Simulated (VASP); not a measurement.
A run of VASP 6.6.1:

INCAR

```
SYSTEM = Al36O
PREC     = Accurate       ! precision mode
ENCUT    = 520            ! plane-wave cutoff, eV
EDIFF    = 1E-6           ! SCF threshold, eV
ISMEAR   = 0              ! smearing method
SIGMA    = 0.1            ! smearing width, eV
LREAL    = Auto         
LASPH    = .True.         ! aspherical terms in the spheres
NELM     = 100            ! most SCF steps
ALGO     = Normal         ! electronic algorithm
ISIF     = 2              ! what is computed and relaxed
LWAVE    = .False.        ! write WAVECAR
LCHARG   = .False.        ! write CHGCAR
LDIPOL   = .True.       
IDIPOL   = 3            
DIPOL    = 0.5 0.5 0.398
GGA      = PE             ! functional
NBANDS   = 81             ! bands
```

KPOINTS

```
Automatic mesh
0
Gamma
  6 6 1
  0 0 0
```

Contents of POSCAR:

```
Al36O
1.0
    5.7070863106      0.0000000000      0.0000000000
   -2.8535431553      4.9424817266      0.0000000000
    0.0000000000      0.0000000000     34.2605580927
Al O
36 1
Direct
    0.1666666667      0.3333333334      0.1167523305
    0.1666666667      0.8333333334      0.1167523305
    0.6666666667      0.3333333334      0.1167523305
    0.6666666667      0.8333333333      0.1167523305
    0.0000000000      0.0000000000      0.1852090274
    0.0000000000      0.5000000000      0.1852090274
    0.5000000000      0.0000000000      0.1852090274
    0.5000000000      0.5000000000      0.1852090274
    0.3333333333      0.1666666667      0.2536657244
    0.3333333333      0.6666666667      0.2536657244
    0.8333333333      0.1666666667      0.2536657244
    0.8333333333      0.6666666667      0.2536657244
    0.0000000000      0.0000000000      0.3221224214
    0.0000000000      0.5000000000      0.3221224214
    0.5000000000      0.0000000000      0.3221224214
    0.5000000000      0.5000000000      0.3221224214
    0.1666666667      0.3333333334      0.3899858423
    0.1666666667      0.8333333334      0.3899858423
    0.6666666667      0.3333333334      0.3899858423
    0.6666666667      0.8333333333      0.3899858423
    0.0000000000      0.0000000000      0.4578168580
    0.0000000000      0.5000000000      0.4578168580
    0.5000000000      0.0000000000      0.4578168580
    0.5000000000      0.5000000000      0.4578168580
    0.3333333333      0.1666666667      0.5268325045
    0.3333333333      0.6666666667      0.5268325045
    0.8333333333      0.1666666667      0.5268325045
    0.8333333333      0.6666666667      0.5268325045
    0.0000000000      0.0000000000      0.5950901730
    0.0000000000      0.5000000000      0.5950901730
    0.5000000000      0.0000000000      0.5950901730
    0.5000000000      0.5000000000      0.5950901730
    0.1666666667      0.3333333334      0.6643370499
    0.1666666667      0.8333333334      0.6643370499
    0.6666666667      0.3333333334      0.6643370499
    0.6666666667      0.8333333333      0.6643370499
    0.1666666667      0.5833333334      0.6950943162
```

Potentials or basis: VASP PAW PBE potentials, release 64 (Al, O).

Run with:

```console
$ cat potpaw_PBE.64/Al/POTCAR potpaw_PBE.64/O/POTCAR > POTCAR
$ mpirun -np 1 vasp_std > vasp.out
```

Hardware: 1 thread of Intel Xeon 8259CL, on a shared host.

Q: Estimate the wall time of this run.

A: Wall time 92 min on 1 thread of Intel Xeon 8259CL, on a shared host, peak memory 1.2 GiB. Counts: scf iterations 33, k points 13.
